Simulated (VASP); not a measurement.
A run of VASP 6.6.1 is set up as follows.

File INCAR:

```
SYSTEM = Zn
PREC = Accurate
ENCUT = 520
EDIFF = 1E-6
ISMEAR = -1
SIGMA = 0.05
LREAL = .False.
LASPH = .True.
NELM = 100
ALGO = Normal
ISIF = 2
LWAVE = .False.
LCHARG = .False.
GGA = PE
NBANDS = 12
```

File KPOINTS:

```
Automatic mesh
0
Gamma
  17 17 17
  0 0 0
```

File POSCAR:

```
Zn
1.0
   -1.5505705374      1.5505705374      1.5505705374
    1.5505705374     -1.5505705374      1.5505705374
    1.5505705374      1.5505705374     -1.5505705374
Zn
1
Direct
    0.0000000000      0.0000000000      0.0000000000
```

Potentials or basis: VASP PAW PBE potentials, release 64 (Zn).

Launch:

```sh
$ cat potpaw_PBE.64/Zn/POTCAR > POTCAR
$ mpirun -np 1 vasp_std > vasp.out
```

**Question.** Predict the band gap on the k mesh.

**Answer.** Zero (band 6 reaches 7.02 eV, above the bottom of band 7 at 2.47 eV).

**Question.** Estimate the pressure.

**Answer.** 2.5 GPa.

Time and hardware: the PBE single point behind this needed 15 s (wall time) on one MPI rank of Intel Xeon Platinum 8259CL (Skylake/Cascade Lake). The host was shared with other jobs, which can slow a run.
